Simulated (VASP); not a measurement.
# TaH3Br2 (P-3m1) in VASP: single point with PBE

Aim: the single point of TaH3Br2 with PBE.

Program: VASP 6.6.1. These are calculated values, not measurements. Logs are shortened: lines on timing, memory, paths and dates and some standing lists are left out, and cuts for length are marked.

**1. The cell of the first run**

Symmetry: P-3m1, No. 164, trigonal system. The conventional cell has a = 4.413 Å, b = 4.413 Å, c = 7.078 Å, α = 90.00°, β = 90.00°, γ = 120.00°. Ta (site symmetry -3m) has 6 Br at 3.13 Å and 8 H at 3.54 to 3.57 Å within 4.1 Å. Within 3.6 Å of H (site symmetry 3m) lie 4 Br at 2.64 to 2.75 Å and 6 H at 2.75 to 3.28 Å and 3 Ta at 3.57 Å. H (site symmetry -3m) has 6 H at 2.75 Å and 6 Br at 3.07 Å and 2 Ta at 3.54 Å within 3.6 Å. Br (site symmetry 3m) has 7 H at 2.64 to 3.07 Å and 3 Ta at 3.13 Å within 3.5 Å.

The cell was generated, and may not be a known phase.

**2. Single point, PBE**

INCAR reads:

```
SYSTEM = TaH3Br2
PREC = Accurate
ENCUT = 500
EDIFF = 1E-6
ISMEAR = 0
SIGMA = 0.1
LREAL = .False.
LASPH = .True.
NELM = 120
ALGO = Normal
ISIF = 2
LWAVE = .False.
LCHARG = .False.
GGA = PE
NBANDS = 23
GGA_COMPAT = .False.
```

KPOINTS reads:

```
Automatic mesh
0
Gamma
  6 6 4
  0 0 0
```

POSCAR reads:

```
TaH3Br2
1.0
    4.4134069700      0.0000000000      0.0000000000
   -2.2067034900      3.8221225600      0.0000000000
    0.0000000000      0.0000000000      7.0784482100
Ta H Br
1 3 2
Direct
    0.0000000000      0.0000000000      0.0000000000
    0.6666666700      0.3333333300      0.3540048300
    0.3333333300      0.6666666700      0.6459951700
    0.0000000000      0.0000000000      0.5000000000
    0.6666666700      0.3333333300      0.7428062000
    0.3333333300      0.6666666700      0.2571938000
```

Potentials or basis: VASP PAW PBE potentials, release 64 (Ta_pv, H, Br).

Command:

```
$ cat potpaw_PBE.64/Ta_pv/POTCAR potpaw_PBE.64/H/POTCAR potpaw_PBE.64/Br/POTCAR > POTCAR
$ mpirun -np 1 vasp_std > vasp.out
```

OUTCAR:

```text
SYSTEM = TaH3Br2
   PREC = Accurate
   ENCUT = 500
   EDIFF = 1E-6
   ISMEAR = 0
   LREAL = .False.
   LASPH = .True.
   NELM = 120
   ISIF = 2
   GGA = PE

 ion  position               nearest neighbor table
   1  0.000  0.000  0.000-   5 3.13   6 3.13   5 3.13   6 3.13   5 3.13   6 3.13
   2  0.667  0.333  0.354-
   3  0.333  0.667  0.646-
   4  0.000  0.000  0.500-
   5  0.667  0.333  0.743-   1 3.13   1 3.13   1 3.13
   6  0.333  0.667  0.257-   1 3.13   1 3.13   1 3.13

  LATTYP: Found a hexagonal cell.
 ALAT       =     4.4134069700
 C/A-ratio  =     1.6038512329

  Lattice vectors:

 A1 = (   4.4134069700,   0.0000000000,   0.0000000000)
 A2 = (  -2.2067034900,   3.8221225600,   0.0000000000)
 A3 = (   0.0000000000,   0.0000000000,   7.0784482100)

Analysis of symmetry for initial positions (statically):
=====================================================================
 Subroutine PRICEL returns:
 Original cell was already a primitive cell.

 Routine SETGRP: Setting up the symmetry group for a
 hexagonal supercell.

 Subroutine GETGRP returns: Found 12 space group operations
 (whereof 12 operations were pure point group operations)
 out of a pool of 24 trial point group operations.

The static configuration has the point symmetry D_3d.

Analysis of symmetry for dynamics (positions and initial velocities):
=====================================================================
 Subroutine PRICEL returns:
 Original cell was already a primitive cell.

 Routine SETGRP: Setting up the symmetry group for a
 hexagonal supercell.

 Subroutine GETGRP returns: Found 12 space group operations
 (whereof 12 operations were pure point group operations)
 out of a pool of 24 trial point group operations.

The dynamic configuration has the point symmetry D_3d.

 Subroutine INISYM returns: Found 12 space group operations
 (whereof 12 operations are pure point group operations),
 and found     1 'primitive' translations

----------------------------------------------------------------------------------------

                                     Primitive cell

  volume of cell :     119.4034

  direct lattice vectors                    reciprocal lattice vectors
     4.413406970  0.000000000  0.000000000     0.226582322  0.130817365  0.000000000
    -2.206703490  3.822122560  0.000000000     0.000000000  0.261634729  0.000000000
     0.000000000  0.000000000  7.078448210     0.000000000  0.000000000  0.141273902

  length of vectors
     4.413406970  4.413406978  7.078448210     0.261634729  0.261634729  0.141273902

  position of ions in fractional coordinates (direct lattice)
     0.000000000  0.000000000  0.000000000
     0.666666670  0.333333330  0.354004830
     0.333333330  0.666666670  0.645995170
     0.000000000  0.000000000  0.500000000
     0.666666670  0.333333330  0.742806200
     0.333333330  0.666666670  0.257193800

  ion indices of the primitive-cell ions
   primitive index   ion index
                 1           1
                 2           2
                 3           3
                 4           4
                 5           5
                 6           6

----------------------------------------------------------------------------------------

 KPOINTS: Automatic mesh

Automatic generation of k-mesh.
 Grid dimensions read from file:
 generate k-points for:    6    6    4

 Generating k-lattice:

  Cartesian coordinates                     Fractional coordinates (reciprocal lattice)
     0.037763720  0.021802894  0.000000000     0.166666667  0.000000000  0.000000000
     0.000000000  0.043605788  0.000000000     0.000000000  0.166666667  0.000000000
     0.000000000  0.000000000  0.035318476     0.000000000  0.000000000  0.250000000

  Length of vectors
     0.043605788  0.043605788  0.035318476

  Shift w.r.t. Gamma in fractional coordinates (k-lattice)
     0.000000000  0.000000000  0.000000000

 Subroutine IBZKPT returns following result:
 ===========================================

 Found     24 irreducible k-points:

 Following reciprocal coordinates:
            Coordinates               Weight
  0.000000  0.000000  0.000000      1.000000
  0.166667  0.000000  0.000000      6.000000
  0.333333  0.000000  0.000000      6.000000
  0.500000  0.000000  0.000000      3.000000
  0.166667  0.166667  0.000000      6.000000
  0.333333  0.166667  0.000000     12.000000
[... 16 lines left out ...]
  0.333333  0.166667  0.500000     12.000000
  0.333333  0.333333  0.500000      2.000000
   k-points           NKPTS =     24   k-points in BZ     NKDIM =     24   number of bands    NBANDS=     23
   number of dos      NEDOS =    301   number of ions     NIONS =      6
   total plane-waves  NPLWV =  55296
   dimension x,y,z NGX =    32 NGY =   32 NGZ =   54
   dimension x,y,z NGXF=    64 NGYF=   64 NGZF=  108
   ions per type =               1   3   2
   NGX,Y,Z   is equivalent  to a cutoff of  12.05, 12.05, 12.68 a.u.
   NGXF,Y,Z  is equivalent  to a cutoff of  24.11, 24.11, 25.37 a.u.
 SYSTEM =  TaH3Br2
   PREC   = accura    normal or accurate (medium, high low for compatibility)
   ISTART =      0    job   : 0-new  1-cont  2-samecut
   ICHARG =      2    charge: 1-file 2-atom 10-const
   ISPIN  =      1    spin polarized calculation?
   LNONCOLLINEAR =      F non collinear calculations
   LSORBIT =      F    spin-orbit coupling
   LASPH  =      T    aspherical Exc in radial PAW
   ENCUT  =  500.0 eV  36.75 Ry    6.06 a.u.   8.05  8.05 12.91*2*pi/ulx,y,z
   NELM   =    120;   NELMIN=  2; NELMDL= -5     # of ELM steps
   EDIFF  = 0.1E-05   stopping-criterion for ELM
   LREAL  =      F    real-space projection
   EDIFFG = 0.1E-04   stopping-criterion for IOM
   NSW    =      0    number of steps for IOM
   IBRION =     -1    ionic relax: 0-MD 1-quasi-New 2-CG
   NFREE  =      0    steps in history (QN), initial steepest desc. (CG)
   ISIF   =      2    stress and relaxation
   ISYM   =      2    0-nonsym 1-usesym 2-fastsym
   POTIM  = 0.5000    time-step for ionic-motion
   TEBEG  =    0.0;   TEEND  =   0.0 temperature during run
   PSTRESS=    0.0 pullay stress
   NELECT =      28.0000    total number of electrons
   NUPDOWN=      -1.0000    fix difference up-down
   EMIN   =  10.00;   EMAX   =-10.00  energy-range for DOS
   EFERMI =   0.00;   METHOD = LEGACY
   ISMEAR =     0;   SIGMA  =   0.10  broadening in eV -4-tet -1-fermi 0-gaus
   EFERMI_NEDOS =   21; number of points for ismear=-14 and -15
   IALGO  =     38    algorithm
   IMIX   =      4    mixing-type and parameters
     AMIX     =   0.40;   BMIX     =  1.00
     AMIX_MAG =   1.60;   BMIX_MAG =  1.00
  volume/ion in A,a.u.               =      19.90       134.30
  Fermi-wavevector in a.u.,A,eV,Ry     =   1.009536  1.907747 13.866563  1.019164
  Thomas-Fermi vector in A             =   2.142471
   LORBIT       =      0    0 simple, 1 ext, 2 COOP (PROOUT), +10 PAW based schemes
   GGA     = PE    functional components
   LHFCALC =     F    Hartree Fock is set to
   AEXX    =    0.0000 exact exchange contribution
   IVDW    =     0    specifies the selected vdW correction
   LEPSILON=     F    determine dielectric tensor
   LRPA    =     F    only Hartree local field effects (RPA)
 non-spin polarized calculation
 Gauss-broadening in eV      SIGMA  =   0.10
  energy-cutoff  :      500.00
  volume of cell :      119.40
 maximum number of plane-waves:      3058
   NGX = 17   NGY = 17   NGZ = 25

 number of electron      27.9999996 magnetization

 Free energy of the ion-electron system (eV)
  ---------------------------------------------------
  ext. energy  EPLUGINS =         0.00000000
  ---------------------------------------------------
  free energy    TOTEN  =       -15.57998780 eV

  energy without entropy =      -15.53630516  energy(sigma->0) =      -15.55814648

 E-fermi :   1.1082     XC(G=0):  -8.6831

 val. band max:        1.0825726094   @ k =   0.1667   0.1667   0.2500
 cond. band min:       1.1353168603   @ k =   0.0000   0.1667   0.2500
 fundamental gap:      0.0527442508
 Fermi energy:         1.1082217371

 k-point     1 :       0.0000    0.0000    0.0000
  band No.  band energies     occupation
      1     -35.1525      2.00000
      2     -35.1447      2.00000
      3     -35.1447      2.00000
      4     -14.6951      2.00000
      5     -14.4529      2.00000
      6      -4.3733      2.00000
[... 15 lines left out ...]
     22       7.1532      0.00000
     23       7.1532      0.00000

 k-point     2 :       0.1667    0.0000    0.0000
  band No.  band energies     occupation
      1     -35.1523      2.00000
      2     -35.1466      2.00000
      3     -35.1452      2.00000
      4     -14.6444      2.00000
      5     -14.4427      2.00000
      6      -4.1529      2.00000
[... 15 lines left out ...]
     22       7.2171      0.00000
     23       7.4838      0.00000

 k-point     3 :       0.3333    0.0000    0.0000
  band No.  band energies     occupation
      1     -35.1517      2.00000
      2     -35.1502      2.00000
      3     -35.1461      2.00000
      4     -14.5345      2.00000
      5     -14.4277      2.00000
      6      -4.0359      2.00000
[... 15 lines left out ...]
     22       6.4083      0.00000
     23       7.3322      0.00000
[... 495 lines left out ...]
 k-point    23 :       0.3333    0.1667    0.5000
  band No.  band energies     occupation
      1     -35.1515      2.00000
      2     -35.1511      2.00000
      3     -35.1475      2.00000
      4     -14.4606      2.00000
      5     -14.4370      2.00000
      6      -4.1923      2.00000
[... 15 lines left out ...]
     22       6.7231      0.00000
     23       7.3849      0.00000

 k-point    24 :       0.3333    0.3333    0.5000
  band No.  band energies     occupation
      1     -35.1513      2.00000
      2     -35.1499      2.00000
      3     -35.1499      2.00000
      4     -14.4326      2.00000
      5     -14.4326      2.00000
      6      -3.8649      2.00000
[... 15 lines left out ...]
     22       5.4833      0.00000
     23       7.5960      0.00000

------------------------ aborting loop because EDIFF is reached ----------------------------------------

  FORCE on cell =-STRESS in cart. coord.  units (eV):
  Direction    XX          YY          ZZ          XY          YZ          ZX
  --------------------------------------------------------------------------------------
  -------------------------------------------------------------------------------------
  Total       -8.7092310     -8.7092310    -12.2528173      0.0000000      0.0000000      0.0000000
  in kB     -116.8621163   -116.8621167   -164.4106306      0.0000002      0.0000000      0.0000000
  external PRESSURE =    -132.7116212 kB  Pullay stress =       0.0000000 kB

 VOLUME and BASIS-vectors are now :
 -----------------------------------------------------------------------------
  energy-cutoff  :      500.00
  volume of cell :      119.40
      direct lattice vectors                 reciprocal lattice vectors
     4.413406970  0.000000000  0.000000000     0.226582322  0.130817365  0.000000000
    -2.206703490  3.822122560  0.000000000     0.000000000  0.261634729  0.000000000
     0.000000000  0.000000000  7.078448210     0.000000000  0.000000000  0.141273902

 POSITION                                       TOTAL-FORCE (eV/Angst)
 -----------------------------------------------------------------------------------
      0.00000      0.00000      0.00000         0.000000      0.000000      0.000000
      2.20670      1.27404      2.50580        -0.000000      0.000000     -0.098945
     -0.00000      2.54808      4.57264        -0.000000      0.000000      0.098945
      0.00000      0.00000      3.53922         0.000000      0.000000      0.000000
      2.20670      1.27404      5.25792         0.000000     -0.000000      2.095762
     -0.00000      2.54808      1.82053        -0.000000      0.000000     -2.095762
 -----------------------------------------------------------------------------------
    total drift:                                0.000000      0.000000      0.000000

  FREE ENERGIE OF THE ION-ELECTRON SYSTEM (eV)
  ---------------------------------------------------
  free  energy   TOTEN  =       -15.5799878045 eV

  energy  without entropy=      -15.5363051646  energy(sigma->0) =      -15.55814648
```

Wall time 76 s (1 thread of Intel Xeon 8481C, shared host); peak memory 0.26 GiB.

Results:

* Free energy: -15.5800 eV
* Pressure: -13.3 GPa
* Largest force: 2.096 eV/Å
* Band gap on the k mesh: zero (bands 14 and 15 overlap by 0.33 eV)

Forces on the atoms (eV/Å):
```
Ta   0.000  0.000  0.000
H    0.000  0.000 -0.099
H    0.000  0.000  0.099
H    0.000  0.000  0.000
Br   0.000  0.000  2.096
Br   0.000  0.000 -2.096
```

Caveat: the cell stands under tension; spin-orbit coupling is left out, which moves the levels of the heavy elements; forces of over 1 eV/Å act on the atoms, so gaps and moduli don't describe the material at rest.

The gap in the log of VASP goes by the Fermi energy; the results here count the filled bands.